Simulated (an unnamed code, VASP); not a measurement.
## One calculation of Hf, two programs

```
Hf
1.0
     3.19670   -0.04795   -0.04795
    -1.63988    2.79240   -0.01755
    -0.07587   -0.07587    5.05780
Hf
2
Direct
  0.33333 0.66667 0.25000
  0.66667 0.33333 0.75000
```

Change from the starting cell: equal xy, yz and zx shear strains of -3 %.

Alike in both runs: task single point; functional PBEsol; k mesh 13 × 13 × 7; occupations fermi-dirac, width 0.05 eV; no spin polarisation.

|  | VASP | unnamed code |
| --- | --- | --- |
| version | VASP 6.6.1 | unnamed code |
| potentials or method | VASP PAW PBE potentials, release 64 (Hf_pv), cutoff 520 eV | all-electron LAPW, scalar-relativistic |

```tsv
	VASP	unnamed code	unnamed code less VASP
pressure (GPa)	-4.0	-3.7	+0.39
traceless stress, the component that is largest in VASP (GPa)	2.05	2.05	+0.003
rms of the force components (eV/Å)	0.048	0.048	+0.0005
```

VASP's potentials were made for PBE, not for PBEsol. Atom by atom the forces differ by 0.001 eV/Å (rms over components). The unnamed code ran all-electron here, and VASP with PAW potentials.

Spin-orbit coupling is off throughout.

Time and hardware:

- unnamed code: 245 s of wall time on 1 thread of an Arm Neoverse V2, started by `dft run input.yaml --threads 1 --pin off --max-ram 3072MiB --backend cpu --events-out ev --progress --plain --runs-dir out`.

Each time is that of a single run on a shared host, so it is rough. A run may also have computed things that aren't shown. The unnamed code was a development build.
